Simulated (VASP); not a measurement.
# AlP in VASP: a series of runs, part 2 of 2

VASP 6.6.1. The steps go on from the part before.

### Step 5. Single point, PBE+D3(BJ) (layers slid over each other)

Contents of INCAR:

```
  PREC = Accurate
  ENCUT = 400
  EDIFF = 1E-6
  ISMEAR = 0
  SIGMA = 0.05
  LREAL = False
  LASPH = True
  NELM = 120
  ALGO = Normal
  ISIF = 2
  LWAVE = False
  LCHARG = False
  LDIPOL = True
  IDIPOL = 3
  DIPOL = 0.5 0.5 0.365
  GGA = PE
  IVDW = 12
  NBANDS = 16
  GGA_COMPAT = False
  NELMDL = -8
```

Contents of KPOINTS:

```
Automatic mesh
0
Gamma
  9 9 1
```

Contents of POSCAR:

```
AlP
1.0
    3.9268568308      0.0000000000      0.0000000000
   -1.9634284154      3.4007577725      0.0000000000
    0.0000000000      0.0000000000     17.5035491357
Al P
2 2
Direct
    0.3333333333      0.6666666667      0.2570907172
    1.0000000000      0.0000000000      0.4725769902
    0.6666666667      0.3333333333      0.2571921005
    1.3333333333     -0.3333333333      0.4726783735
```

Potentials or basis: VASP PAW PBE potentials, release 64 (Al, P).

Run with:

```console
> cat potpaw_PBE.64/Al/POTCAR potpaw_PBE.64/P/POTCAR > POTCAR
> mpirun -np 1 vasp_std > vasp.out
```

OUTCAR:

```text
PREC = Accurate
   ENCUT = 400
   EDIFF = 1E-6
   ISMEAR = 0
   LREAL = False
   LASPH = True
   NELM = 120
   ISIF = 2
   GGA = PE
   IVDW = 12
   NELMDL = -8
 IVDW          = 12

 ion  position               nearest neighbor table
   1  0.333  0.667  0.257-   3 2.27   3 2.27   3 2.27
   2  0.000  0.000  0.473-   4 2.27   4 2.27   4 2.27
   3  0.667  0.333  0.257-   1 2.27   1 2.27   1 2.27
   4  0.333  0.667  0.473-   2 2.27   2 2.27   2 2.27

  LATTYP: Found a hexagonal cell.
 ALAT       =     3.9268568308
 C/A-ratio  =     4.4573942697

  Lattice vectors:

 A1 = (   3.9268568308,   0.0000000000,   0.0000000000)
 A2 = (  -1.9634284154,   3.4007577725,   0.0000000000)
 A3 = (   0.0000000000,   0.0000000000,  17.5035491357)

Analysis of symmetry for initial positions (statically):
=====================================================================
 Subroutine PRICEL returns:
 Original cell was already a primitive cell.

 Routine SETGRP: Setting up the symmetry group for a
 hexagonal supercell.

 Subroutine GETGRP returns: Found  6 space group operations
 (whereof  6 operations were pure point group operations)
 out of a pool of 24 trial point group operations.

The static configuration has the point symmetry C_3v.

[... 165 lines left out ...]
      3      -4.5039      2.00000
      4      -3.0535      2.00000
      5      -2.9955      2.00000
      6      -2.9955      2.00000
[... 205 lines left out ...]
      3      -7.1201      2.00000
      4      -6.7787      2.00000
      5      -5.5550      2.00000
      6      -5.2211      2.00000
[... 8 lines left out ...]
     15       4.3376      0.00000
     16       4.9409      0.00000

------------------------ aborting loop because EDIFF is reached ----------------------------------------

 vacuum level on the upper side and lower side of the slab       (xc-potential included)        -0.309         0.044

 Edisp (eV)   -0.71727

 E8    (eV) :    -0.3070

  FORCE on cell =-STRESS in cart. coord.  units (eV):
  Direction    XX          YY          ZZ          XY          YZ          ZX
  --------------------------------------------------------------------------------------
  -------------------------------------------------------------------------------------
  Total      -0.04399    -0.04399    -0.75254     0.00000    -0.00000     0.00000
  in kB      -0.30153    -0.30153    -5.15817     0.00000    -0.00000     0.00000
  external pressure =       -1.92 kB  Pullay stress =        0.00 kB

 VOLUME and BASIS-vectors are now :
 -----------------------------------------------------------------------------
  energy-cutoff  :      400.00
  volume of cell :      233.75
      direct lattice vectors                 reciprocal lattice vectors
     3.926856831  0.000000000  0.000000000     0.254656598  0.147026055  0.000000000
    -1.963428415  3.400757772  0.000000000     0.000000000  0.294052110  0.000000000
     0.000000000  0.000000000 17.503549136     0.000000000  0.000000000  0.057131270

 POSITION                                       TOTAL-FORCE (eV/Angst)
 -----------------------------------------------------------------------------------
     -0.00000      2.26717      4.50000         0.000000     -0.000000      0.229117
      0.00000      0.00000      8.27177        -0.000000      0.000000     -0.134537
      1.96343      1.13359      4.50177         0.000000     -0.000000     -0.034887
     -0.00000      2.26717      8.27355         0.000000     -0.000000     -0.059692
 -----------------------------------------------------------------------------------
    total drift:                               -0.000000      0.000000     -0.000135

  FREE ENERGIE OF THE ION-ELECTRON SYSTEM (eV)
  ---------------------------------------------------
  free  energy   TOTEN  =       -19.4479384114 eV

  energy  without entropy=      -19.4479384114  energy(sigma->0) =      -19.44793841

 vacuum level on the upper side and lower side of the slab         3.202         3.569
```

OSZICAR:

```text
N       E                     dE             d eps       ncg     rms          rms(c)
DAV:   1     0.570799593320E+02    0.57080E+02   -0.42353E+03   384   0.576E+02
DAV:   2    -0.129439606225E+02   -0.70024E+02   -0.63055E+02   576   0.113E+02
DAV:   3    -0.197565718078E+02   -0.68126E+01   -0.67436E+01   544   0.372E+01
[... 16 lines left out ...]
DAV:  20    -0.187306167284E+02   -0.11621E-03   -0.83661E-06   464   0.935E-03    0.497E-03
DAV:  21    -0.187306566630E+02   -0.39935E-04   -0.16146E-06   488   0.409E-03    0.301E-03
DAV:  22    -0.187306653608E+02   -0.86978E-05   -0.32487E-07   424   0.175E-03    0.237E-03
DAV:  23    -0.187306683672E+02   -0.30064E-05   -0.21624E-07   408   0.149E-03    0.320E-04
DAV:  24    -0.187306685650E+02   -0.19783E-06   -0.32979E-08   408   0.746E-04
   1 F= -.19447938E+02 E0= -.19447938E+02  d E =-.179384E-10
```

stdout:

```text
POSCAR found type information on POSCAR AlP
 POSCAR found :  2 types and       4 ions
 scaLAPACK will be used
 LDA part: xc-table for (Slater+PW92), standard interpolation
 POSCAR, INCAR and KPOINTS ok, starting setup
 FFT: planning ... GRIDC
 FFT: planning ... GRID_SOFT
 FFT: planning ... GRID
 WAVECAR not read
 entering main loop
```

Wall time 45 s (1 thread of Intel Xeon (Emerald Rapids), shared host); peak memory 0.3 GiB.

Results:

| Quantity | Value |
| --- | --- |
| Free energy | -19.4479 eV |
| Largest force | 0.229 eV/Å |
| Band gap on the k mesh | 1.96 eV (least direct gap 2.17 eV) |
| Dispersion energy per atom | -0.179 eV |

Forces in eV/Å, atoms in the order of the input:
```
Al   0.000  0.000  0.229
Al   0.000  0.000 -0.135
P    0.000  0.000 -0.035
P    0.000  0.000 -0.060
```

Caveat: the cell differs from its parent crystal (layers slid over each other).

### Step 6. Single point, PBE+D3(BJ) (layers slid over each other)

Contents of INCAR:

```
  PREC = Accurate
  ENCUT = 400
  EDIFF = 1E-6
  ISMEAR = 0
  SIGMA = 0.05
  LREAL = F
  LASPH = T
  NELM = 120
  ALGO = Normal
  ISIF = 2
  LWAVE = F
  LCHARG = T
  LDIPOL = T
  IDIPOL = 3
  DIPOL = 0.5 0.5 0.357
  GGA = PE
  IVDW = 12
  LELF = T
  LVHAR = T
  LVACPOTAV = T
  NBANDS = 16
  GGA_COMPAT = F
  NELMDL = -8
```

Contents of KPOINTS:

```
regular mesh
0
Gamma
  9 9 1
```

Contents of POSCAR:

```
AlP
1.0
    3.9268568308      0.0000000000      0.0000000000
   -1.9634284154      3.4007577725      0.0000000000
    0.0000000000      0.0000000000     17.5035491357
Al P
2 2
Direct
    0.3333333333      0.6666666667      0.2570907172
    1.0000000000      0.0000000000      0.4571515471
    0.6666666667      0.3333333333      0.2571921005
    1.3333333333     -0.3333333333      0.4572529305
```

Potentials or basis: VASP PAW PBE potentials, release 64 (Al, P).

Run with:

```console
> cat potpaw_PBE.64/Al/POTCAR potpaw_PBE.64/P/POTCAR > POTCAR
> mpirun -np 1 vasp_std > vasp.out
```

Wall time 55 s (1 thread of Intel Xeon 8481C, shared host); peak memory 0.29 GiB.

Results (log left out):

- Free energy: -19.4982 eV
- Largest force: 0.295 eV/Å
- Band gap on the k mesh: 1.79 eV (least direct gap 1.97 eV)
- Dispersion energy per atom: -0.189 eV

Forces in eV/Å, atoms in the order of the input:
```
Al   0.000  0.000  0.295
Al   0.000  0.000 -0.137
P    0.000  0.000 -0.125
P    0.000  0.000 -0.033
```

Levels at points of the mesh, in eV from the valence-band top:
```csv
k point,band 4,band 5,band 6,band 7,band 8,band 9,band 10,band 11,band 12,band 13
"(0.00, 0.00, 0.00)",-1.32,-1.32,-1.10,-0.85,-0.85,2.12,2.62,4.19,4.19,4.36
```

Caveat: the cell differs from its parent crystal (layers slid over each other).

### Step 7. Overview

| cell | gap on the mesh (eV) | largest force (eV/Å) |
| --- | --- | --- |
| as given, atomic positions A | 1.95 | 0.23 |
| as given, atomic positions B | 2.18 | 0.13 |
| as given, atomic positions C | 2.17 | 0.13 |
| as given, atomic positions D | 1.96 | 0.23 |
| as given, atomic positions E | 1.79 | 0.30 |

Alike in all rows: task single point; level PBE+D3(BJ); potentials or basis VASP PAW PBE potentials, release 64 (Al, P); no spin polarisation; k mesh 9 × 9 × 1; cutoff (eV) 400; smearing gaussian 0.05 eV.

Total energies depend on the potentials used, so only differences within one code and one set of settings carry meaning.
